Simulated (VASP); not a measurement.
# Cu12HF in VASP: single point with PBE

Aim: the single point of Cu12HF with PBE.

Everything below comes from runs of VASP 6.6.1. Logs are shortened: lines on timing, memory, paths and dates and some standing lists are left out, and cuts for length are marked.

### 1 The cell of the first run

The cell holds a slab with vacuum, 14 atoms: a = 5.132 Å, b = 5.132 Å, c = 22.122 Å, α = 90.00°, β = 90.00°, γ = 120.00°.

### 2 Single point, PBE

INCAR reads:

```
PREC = Accurate
ENCUT = 520
EDIFF = 1E-7
ISMEAR = 0
SIGMA = 0.1
LREAL = False
LASPH = True
NELM = 60
ALGO = Normal
ISIF = 2
LWAVE = False
LCHARG = False
LDIPOL = True
IDIPOL = 3
DIPOL = 0.5 0.5 0.292
GGA = PE
NBANDS = 83
```

KPOINTS reads:

```
Automatic mesh
0
Gamma
  6 6 1
```

POSCAR reads:

```
Cu12HF
1.0
    5.1319544646      0.0000000000      0.0000000000
   -2.5659772323      4.4444029374      0.0000000000
    0.0000000000      0.0000000000     22.1215701967
Cu F H
12 1 1
Direct
    0.3333333333      0.1666666667      0.1808189909
    0.3333333333      0.6666666667      0.1808189909
    0.8333333333      0.1666666667      0.1808189909
    0.8333333333      0.6666666667      0.1808189909
    0.1666666667      0.3333333333      0.2739718312
    0.1666666667      0.8333333333      0.2739718312
    0.6666666667      0.3333333333      0.2739718312
    0.6666666667      0.8333333333      0.2739718312
    0.0000000000      0.0000000000      0.3671335319
    0.0000000000      0.5000000000      0.3671335319
    0.5000000000      0.0000000000      0.3671335319
    0.5000000000      0.5000000000      0.3671335319
    0.2715140060      0.2284859940      0.4032973300
    0.3951526607      0.1048473393      0.4032973300
```

Potentials or basis: VASP PAW PBE potentials, release 64 (Cu, F, H).

Started as:

```console
$ cat potpaw_PBE.64/Cu/POTCAR potpaw_PBE.64/F/POTCAR potpaw_PBE.64/H/POTCAR > POTCAR
$ mpirun -np 1 vasp_std > vasp.out
```

OUTCAR:

```text
PREC = Accurate
   ENCUT = 520
   EDIFF = 1E-7
   ISMEAR = 0
   LREAL = False
   LASPH = True
   NELM = 60
   ISIF = 2
   GGA = PE

 ion  position               nearest neighbor table
   1  0.333  0.167  0.181-   5 2.54   6 2.54   7 2.54   4 2.57   2 2.57   2 2.57   4 2.57   3 2.57
                             3 2.57
   2  0.333  0.667  0.181-   6 2.54   5 2.54   8 2.54   3 2.57   1 2.57   1 2.57   3 2.57   4 2.57
                             4 2.57
   3  0.833  0.167  0.181-   7 2.54   8 2.54   5 2.54   4 2.57   2 2.57   4 2.57   2 2.57   1 2.57
                             1 2.57
   4  0.833  0.667  0.181-   8 2.54   7 2.54   6 2.54   3 2.57   1 2.57   3 2.57   1 2.57   2 2.57
                             2 2.57
   5  0.167  0.333  0.274-   1 2.54   2 2.54   3 2.54   9 2.54  12 2.54  10 2.54   8 2.57   6 2.57
                             6 2.57   8 2.57   7 2.57   7 2.57
   6  0.167  0.833  0.274-   2 2.54   1 2.54   4 2.54  10 2.54  11 2.54   9 2.54   7 2.57   5 2.57
                             5 2.57   7 2.57   8 2.57   8 2.57
   7  0.667  0.333  0.274-   3 2.54   4 2.54   1 2.54  11 2.54  10 2.54  12 2.54   8 2.57   6 2.57
                             8 2.57   6 2.57   5 2.57   5 2.57
   8  0.667  0.833  0.274-   4 2.54   3 2.54   2 2.54  12 2.54   9 2.54  11 2.54   7 2.57   5 2.57
                             7 2.57   5 2.57   6 2.57   6 2.57
   9  0.000  0.000  0.367-  13 1.52   5 2.54   8 2.54   6 2.54  12 2.57  10 2.57  10 2.57  12 2.57
                            11 2.57  11 2.57
  10  0.000  0.500  0.367-   6 2.54   7 2.54   5 2.54   9 2.57  11 2.57   9 2.57  11 2.57  12 2.57
                            12 2.57
  11  0.500  0.000  0.367-  14 1.23  13 2.18   7 2.54   6 2.54   8 2.54  10 2.57  12 2.57  12 2.57
                            10 2.57   9 2.57   9 2.57
  12  0.500  0.500  0.367-  13 1.52   8 2.54   5 2.54   7 2.54  11 2.57   9 2.57  11 2.57   9 2.57
                            10 2.57  10 2.57
  13  0.272  0.228  0.403-  14 1.10  12 1.52   9 1.52  11 2.18
  14  0.395  0.105  0.403-  13 1.10  11 1.23

  LATTYP: Found a hexagonal cell.
 ALAT       =     5.1319544646
 C/A-ratio  =     4.3105546531

  Lattice vectors:

 A1 = (   5.1319544646,   0.0000000000,   0.0000000000)
 A2 = (  -2.5659772323,   4.4444029374,   0.0000000000)
 A3 = (   0.0000000000,   0.0000000000,  22.1215701967)

Analysis of symmetry for initial positions (statically):
=====================================================================
 Subroutine PRICEL returns:
 Original cell was already a primitive cell.

 Routine SETGRP: Setting up the symmetry group for a
 hexagonal supercell.

 Subroutine GETGRP returns: Found  2 space group operations
 (whereof  1 operations were pure point group operations)
 out of a pool of 24 trial point group operations.

The static configuration has the point symmetry C_1 .
 The point group associated with its full space group is C_1h.

Analysis of symmetry for dynamics (positions and initial velocities):
=====================================================================
 Subroutine PRICEL returns:
 Original cell was already a primitive cell.

 Routine SETGRP: Setting up the symmetry group for a
 hexagonal supercell.

 Subroutine GETGRP returns: Found  2 space group operations
 (whereof  1 operations were pure point group operations)
 out of a pool of 24 trial point group operations.

The dynamic configuration has the point symmetry C_1 .
 The point group associated with its full space group is C_1h.

 Subroutine INISYM returns: Found  2 space group operations
 (whereof  1 operations are pure point group operations),
 and found     1 'primitive' translations

----------------------------------------------------------------------------------------

                                     Primitive cell

  volume of cell :     504.5592

  direct lattice vectors                    reciprocal lattice vectors
     5.131954465  0.000000000  0.000000000     0.194857536  0.112501051  0.000000000
    -2.565977232  4.444402937  0.000000000     0.000000000  0.225002101  0.000000000
     0.000000000  0.000000000 22.121570197     0.000000000  0.000000000  0.045204748

  length of vectors
     5.131954465  5.131954465 22.121570197     0.225002101  0.225002101  0.045204748

  position of ions in fractional coordinates (direct lattice)
     0.333333333  0.166666667  0.180818991
     0.333333333  0.666666667  0.180818991
[... 62 lines left out ...]
 -0.333333  0.333333  0.000000      2.000000
  0.500000  0.000000  0.000000      2.000000
  0.500000  0.500000  0.000000      1.000000
  0.166667  0.166667  0.000000      2.000000
 -0.166667  0.333333  0.000000      4.000000
  0.333333  0.166667  0.000000      4.000000
 -0.166667  0.500000  0.000000      4.000000
  0.500000  0.333333  0.000000      4.000000
  0.333333  0.333333  0.000000      2.000000
   k-points           NKPTS =     13   k-points in BZ     NKDIM =     13   number of bands    NBANDS=     83
   number of dos      NEDOS =    301   number of ions     NIONS =     14
   total plane-waves  NPLWV = 268800
   dimension x,y,z NGX =    40 NGY =   40 NGZ =  168
   dimension x,y,z NGXF=    80 NGYF=   80 NGZF=  336
   ions per type =              12   1   1
   NGX,Y,Z   is equivalent  to a cutoff of  12.96, 12.96, 12.63 a.u.
   NGXF,Y,Z  is equivalent  to a cutoff of  25.92, 25.92, 25.25 a.u.
 SYSTEM =  unknown system
   PREC   = accura    normal or accurate (medium, high low for compatibility)
   ISTART =      0    job   : 0-new  1-cont  2-samecut
   ICHARG =      2    charge: 1-file 2-atom 10-const
   ISPIN  =      1    spin polarized calculation?
   LNONCOLLINEAR =      F non collinear calculations
   LSORBIT =      F    spin-orbit coupling
   LASPH  =      T    aspherical Exc in radial PAW
   ENCUT  =  520.0 eV  38.22 Ry    6.18 a.u.   9.54  9.54 41.13*2*pi/ulx,y,z
   NELM   =     60;   NELMIN=  2; NELMDL= -5     # of ELM steps
   EDIFF  = 0.1E-06   stopping-criterion for ELM
   LREAL  =      F    real-space projection
   EDIFFG = 0.1E-05   stopping-criterion for IOM
   NSW    =      0    number of steps for IOM
   IBRION =     -1    ionic relax: 0-MD 1-quasi-New 2-CG
   NFREE  =      0    steps in history (QN), initial steepest desc. (CG)
   ISIF   =      2    stress and relaxation
   ISYM   =      2    0-nonsym 1-usesym 2-fastsym
   POTIM  = 0.5000    time-step for ionic-motion
   TEBEG  =    0.0;   TEEND  =   0.0 temperature during run
   PSTRESS=    0.0 pullay stress
   NELECT =     140.0000    total number of electrons
   NUPDOWN=      -1.0000    fix difference up-down
   EMIN   =  10.00;   EMAX   =-10.00  energy-range for DOS
   EFERMI =   0.00;   METHOD = LEGACY
   ISMEAR =     0;   SIGMA  =   0.10  broadening in eV -4-tet -1-fermi 0-gaus
   EFERMI_NEDOS =   21; number of points for ismear=-14 and -15
   IALGO  =     38    algorithm
   IMIX   =      4    mixing-type and parameters
     AMIX     =   0.40;   BMIX     =  1.00
     AMIX_MAG =   1.60;   BMIX_MAG =  1.00
  volume/ion in A,a.u.               =      36.04       243.21
  Fermi-wavevector in a.u.,A,eV,Ry     =   1.067776  2.017804 15.512620  1.140145
  Thomas-Fermi vector in A             =   2.203403
   LORBIT       =      0    0 simple, 1 ext, 2 COOP (PROOUT), +10 PAW based schemes
   GGA     = PE    functional components
   LHFCALC =     F    Hartree Fock is set to
   AEXX    =    0.0000 exact exchange contribution
   IVDW    =     0    specifies the selected vdW correction
   LEPSILON=     F    determine dielectric tensor
   LRPA    =     F    only Hartree local field effects (RPA)
 non-spin polarized calculation
 Gauss-broadening in eV      SIGMA  =   0.10
  energy-cutoff  :      520.00
  volume of cell :      504.56
 maximum number of plane-waves:     13643
 NGX is ok and might be reduce to    40

 dipolmoment           0.000000      0.000000      0.007705 electrons x Angstroem

 number of electron     140.0000000 magnetization

 dipolmoment           0.000000      0.000000     -0.085433 electrons x Angstroem

 Free energy of the ion-electron system (eV)
  ---------------------------------------------------
  ext. energy  EPLUGINS =         0.00000000
  ---------------------------------------------------
  free energy    TOTEN  =       -39.80842691 eV

  energy without entropy =      -39.78028241  energy(sigma->0) =      -39.79435466

 E-fermi :  -0.7332     XC(G=0):  -4.5236

 val. band max:       -0.7468089737   @ k =   0.5000   0.5000   0.0000
 cond. band min:      -0.6749090948   @ k =   0.0000   0.0000   0.0000
 fundamental gap:      0.0718998790
 Fermi energy:        -0.7332415359

 k-point     1 :       0.0000    0.0000    0.0000
  band No.  band energies     occupation
      1     -30.8688      2.00000
      2     -14.3755      2.00000
      3     -12.9706      2.00000
      4     -11.7750      2.00000
      5      -9.3606      2.00000
      6      -7.4483      2.00000
[... 1094 lines left out ...]
     81       4.8494      0.00000
     82       5.1965      0.00000
 [bands above 82 left out]

------------------------ aborting loop because EDIFF is reached ----------------------------------------

 vacuum level on the upper side and lower side of the slab       (xc-potential included)        -0.396         0.289

  FORCE on cell =-STRESS in cart. coord.  units (eV):
  Direction    XX          YY          ZZ          XY          YZ          ZX
  --------------------------------------------------------------------------------------
  -------------------------------------------------------------------------------------
  Total       21.8356937     28.2776520     20.2243731      5.5788996      1.0132621     -1.7550237
  in kB       69.3370572     89.7928504     64.2204702     17.7152366      3.2175122     -5.5729018
  external PRESSURE =      74.4501259 kB  Pullay stress =       0.0000000 kB

 VOLUME and BASIS-vectors are now :
 -----------------------------------------------------------------------------
  energy-cutoff  :      520.00
  volume of cell :      504.56
      direct lattice vectors                 reciprocal lattice vectors
     5.131954465  0.000000000  0.000000000     0.194857536  0.112501051  0.000000000
    -2.565977232  4.444402937  0.000000000     0.000000000  0.225002101  0.000000000
     0.000000000  0.000000000 22.121570197     0.000000000  0.000000000  0.045204748

 POSITION                                       TOTAL-FORCE (eV/Angst)
 -----------------------------------------------------------------------------------
      1.28299      0.74073      4.00000        -0.071231      0.041125      0.029093
     -0.00000      2.96294      4.00000         0.002529     -0.045061     -0.044215
      3.84897      0.74073      4.00000         0.040288      0.020341     -0.044215
      2.56598      2.96294      4.00000         0.038071     -0.021981     -0.173341
      0.00000      1.48147      6.06069        -0.062521      0.036096     -0.486166
     -1.28299      3.70367      6.06069        -0.026281     -0.128507     -0.162558
      2.56598      1.48147      6.06069         0.098150      0.087014     -0.162558
      1.28299      3.70367      6.06069         0.102913     -0.059417      0.055919
      0.00000      0.00000      8.12157        -8.906701    -10.324411     -7.779583
     -1.28299      2.22220      8.12157        -0.678222      0.391572     -0.436774
      2.56598      0.00000      8.12157         6.833969     -3.945594     -5.352650
      1.28299      2.22220      8.12157         4.487852     12.875635     -7.779583
      0.80711      1.01548      8.92157        -1.935879      1.117680     17.254047
      1.75887      0.46598      8.92157         0.077062     -0.044492      5.082583
 -----------------------------------------------------------------------------------
    total drift:                               -0.000308      0.000177     -0.003359

  FREE ENERGIE OF THE ION-ELECTRON SYSTEM (eV)
  ---------------------------------------------------
  free  energy   TOTEN  =       -39.8084269103 eV

  energy  without entropy=      -39.7802824092  energy(sigma->0) =      -39.79435466

 vacuum level on the upper side and lower side of the slab         3.276         3.961
```

It took 32 min on 1 thread of Intel Xeon 8481C, shared host; peak memory 0.8 GiB.

What came out:

```
Free energy            : -39.8084 eV
Largest force          : 17.398 eV/Å
Band gap on the k mesh : zero (bands 70 and 71 overlap by 0.07 eV)
```

Forces on the atoms (eV/Å):
```
Cu   -0.071   0.041   0.029
Cu    0.003  -0.045  -0.044
Cu    0.040   0.020  -0.044
Cu    0.038  -0.022  -0.173
Cu   -0.063   0.036  -0.486
Cu   -0.026  -0.129  -0.163
Cu    0.098   0.087  -0.163
Cu    0.103  -0.059   0.056
Cu   -8.907 -10.324  -7.780
Cu   -0.678   0.392  -0.437
Cu    6.834  -3.946  -5.353
Cu    4.488  12.876  -7.780
F    -1.936   1.118  17.254
H     0.077  -0.044   5.083
```

Levels at points of the mesh, in eV from the Fermi level:
```
           k point  band 68  band 69  band 70  band 71  band 72  band 73
(0.00, 0.00, 0.00)    -0.26    -0.22     0.06     0.17     0.86     1.24
(0.50, 0.00, 0.00)    -1.02    -0.26    -0.08     0.11     0.57     0.96
(0.50, 0.50, 0.00)    -1.48    -0.15    -0.04    -0.01     0.50     1.36
```

The gap in the log of VASP goes by the Fermi energy; the results here count the filled bands.